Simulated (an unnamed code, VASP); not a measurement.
Si8O in VASP and in the unnamed code

File INCAR:

```
SYSTEM = Si8O
ALGO = Normal
DIPOL = 0.5 0.5 0.311
EDIFF = 1E-7
ENCUT = 520
GGA = PE
IDIPOL = 3
ISIF = 2
ISMEAR = 0
ISPIN = 2
IVDW = 12
LASPH = .TRUE.
LCHARG = .TRUE.
LDIPOL = .TRUE.
LELF = .TRUE.
LORBIT = 11
LREAL = .FALSE.
LVACPOTAV = .TRUE.
LVHAR = .TRUE.
LWAVE = .FALSE.
MAGMOM = 0 0 0 0 0 0 0 0 2
NBANDS = 33
NELM = 150
PREC = Accurate
SIGMA = 0.05
```

KPOINTS

```
k-points
0
G
  7 4 1
  0 0 0
```

POSCAR

```
Si8O
1.0
    3.8155170209      0.0000000000      0.0000000000
    0.0000000000      6.3129357835      0.0000000000
    0.0000000000      0.0000000000     21.3318711348
Si O
8 1
Direct
    0.0000000000      0.9369021389      0.1875128522
    0.0000000000      0.5630978611      0.1875128522
    0.5000000000      0.4369021389      0.2391466205
    0.5000000000      0.0630978611      0.2391466205
    0.5000000000      0.9332664455      0.3430438269
    0.5000000000      0.5667335545      0.3430438269
    0.0000000000      0.4266292811      0.3858954089
    0.0000000000      0.0733707189      0.3858954089
    0.5000000000      0.5932959478      0.4890274777
```

Input for the unnamed code:

```yaml
crystal:
  lattice:
    - [3.8155170209, 0.0, 0.0]
    - [0.0, 6.3129357835, 0.0]
    - [0.0, 0.0, 21.3318711348]
  atoms:
    - { symbol: Si, position: [0.0, 0.9369021389, 0.1875128522] }
    - { symbol: Si, position: [0.0, 0.5630978611, 0.1875128522] }
    - { symbol: Si, position: [0.5, 0.4369021389, 0.2391466205] }
    - { symbol: Si, position: [0.5, 0.0630978611, 0.2391466205] }
    - { symbol: Si, position: [0.5, 0.9332664455, 0.3430438269] }
    - { symbol: Si, position: [0.5, 0.5667335545, 0.3430438269] }
    - { symbol: Si, position: [0.0, 0.4266292811, 0.3858954089] }
    - { symbol: Si, position: [0.0, 0.0733707189, 0.3858954089] }
    - { symbol: O, position: [0.5, 0.5932959478, 0.4890274777], spin: 2.0 }
basis:
  ecutwfc: 420
kpoints:
  mp_grid: { grid: [7, 4, 1] }
hamiltonian:
  xc: pbe
  pseudopotentials: { kind: paw, paw: { folder: soft_1 } }
  dispersion: d3bj
scf:
  occupations: { method: gaussian, width: 0.05 }
output:
  forces: true
  eigenvalues: true
  populations: true
magnetization:
  spin_polarized: true
efield:
  axis: 3
  dipole_correction: true
  ramp_width: 0.04
```

Alike in both runs: task single point; functional PBE; dispersion D3(BJ); k mesh 7 × 4 × 1; occupations gaussian, width 0.05 eV; collinear spin.

```csv
,VASP,unnamed code
version,VASP 6.6.1,unnamed code
potentials or method,"VASP PAW PBE potentials, release 64 (Si, O)","scalar-relativistic, plane waves, PAW"
plane-wave cutoff (eV),520,420
valence electrons in the cell,38,38
```

The unnamed code gave:

- gap on the k mesh at the Fermi level (eV): none
- rms of the force components (eV/Å): 0.438
- net moment per atom (μB): 0.18
- size of the moment on the site where the two differ most (μB): 1.48
- work function, face that differs most (eV): 6.81

Which values does VASP return?

gap on the k mesh at the Fermi level (eV): none; rms of the force components (eV/Å): 0.416; net moment per atom (μB): 0.17; size of the moment on the site where the two differ most (μB): 1.20; work function, face that differs most (eV): 7.01.

Site moments also hang on the region over which each program counts them. Atom by atom the forces differ by 0.045 eV/Å (rms over components). A gap of «none» marks a metal or a gap that the smearing closes. The unnamed code's warnings: stability check not made.

How long it took:

- unnamed code: 7.6 min of wall time on 1 thread of an Arm Neoverse V1, started by `dft run input.yaml --threads 1 --pin off --max-ram 3072MiB --backend cpu --events-out ev --progress --plain --runs-dir out`.

Each time is that of a single run on a host shared with other jobs, which can slow it. A time includes anything else that the run computed. The unnamed code was a development build.
